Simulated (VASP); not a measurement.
Input of a VASP 6.6.1 run:

POSCAR

```
TiSO
1.0
    3.1667696418      0.0000000000      0.0000000000
   -1.5833848209      2.7425029577      0.0000000000
    0.0000000000      0.0000000000     29.5360470112
Ti O S
1 1 1
Direct
    0.0000000000      0.0000000000      0.3136102055
    0.3333333333      0.6666666667      0.3402049802
    0.6666666667      0.3333333333      0.2603220375
```

INCAR.step1

```
SYSTEM = TiSO
PREC     = Accurate       ! precision mode
ENCUT    = 520            ! plane-wave cutoff, eV
EDIFF    = 1E-5           ! SCF threshold, eV
ISMEAR   = 0              ! smearing method
SIGMA    = 0.01           ! smearing width, eV
LREAL    = .FALSE.        ! projectors in reciprocal space
LASPH    = .TRUE.         ! aspherical terms in the spheres
NELM     = 120            ! most SCF steps
ALGO     = Normal         ! electronic algorithm
ISIF     = 2              ! what is computed and relaxed
LWAVE    = .TRUE.         ! write WAVECAR
LCHARG   = .FALSE.        ! write CHGCAR
LDIPOL   = .TRUE.       
IDIPOL   = 3            
DIPOL    = 0.5 0.5 0.305
NBANDS   = 19             ! bands
GGA      = PE             ! functional
GGA_COMPAT= .FALSE.      
NELMDL   = -8
```

The input INCAR.step2:

```
SYSTEM = TiSO
PREC     = Accurate       ! precision mode
ENCUT    = 520            ! plane-wave cutoff, eV
EDIFF    = 1E-6           ! SCF threshold, eV
ISMEAR   = 0              ! smearing method
SIGMA    = 0.01           ! smearing width, eV
LREAL    = .FALSE.        ! projectors in reciprocal space
LASPH    = .TRUE.         ! aspherical terms in the spheres
NELM     = 120            ! most SCF steps
ALGO     = Normal         ! electronic algorithm
ISIF     = 2              ! what is computed and relaxed
LWAVE    = .FALSE.        ! write WAVECAR
LCHARG   = .FALSE.        ! write CHGCAR
LDIPOL   = .TRUE.       
IDIPOL   = 3            
DIPOL    = 0.5 0.5 0.305
GGA      = PE             ! functional
LHFCALC  = .TRUE.         ! exact exchange
HFSCREEN = 0.2079         ! screening, 1/A
PRECFOCK = Normal       
NBANDS   = 19             ! bands
ISTART   = 1            
GGA_COMPAT= .FALSE.
```

The input KPOINTS:

```
Automatic mesh
0
G
  6 6 1
  0 0 0
```

Potentials or basis: VASP PAW PBE potentials, release 64 (Ti_sv, O, S).

Run with:

```bash
$ cat potpaw_PBE.64/Ti_sv/POTCAR potpaw_PBE.64/O/POTCAR potpaw_PBE.64/S/POTCAR > POTCAR
$ cp INCAR.step1 INCAR
$ mpirun -np 1 vasp_std > vasp.out
$ cp INCAR.step2 INCAR
$ mpirun -np 1 vasp_std > vasp.out
```

Predict the band gap on the k mesh.

1.43 eV.

Estimate the largest force.

0.322 eV/Å.

Forces on the atoms (eV/Å):
```
Ti   0.000  0.000 -0.203
O    0.000  0.000 -0.119
S    0.000  0.000  0.322
```

Caveat: the PAW data sets were made with another functional, which shifts forces and pressure a little.

Run time: the HSE06 single point behind this (3 atoms in its input) needed 55 min of wall time on one MPI rank of Intel Xeon 8259CL. The host was shared with other jobs, which can slow a run.
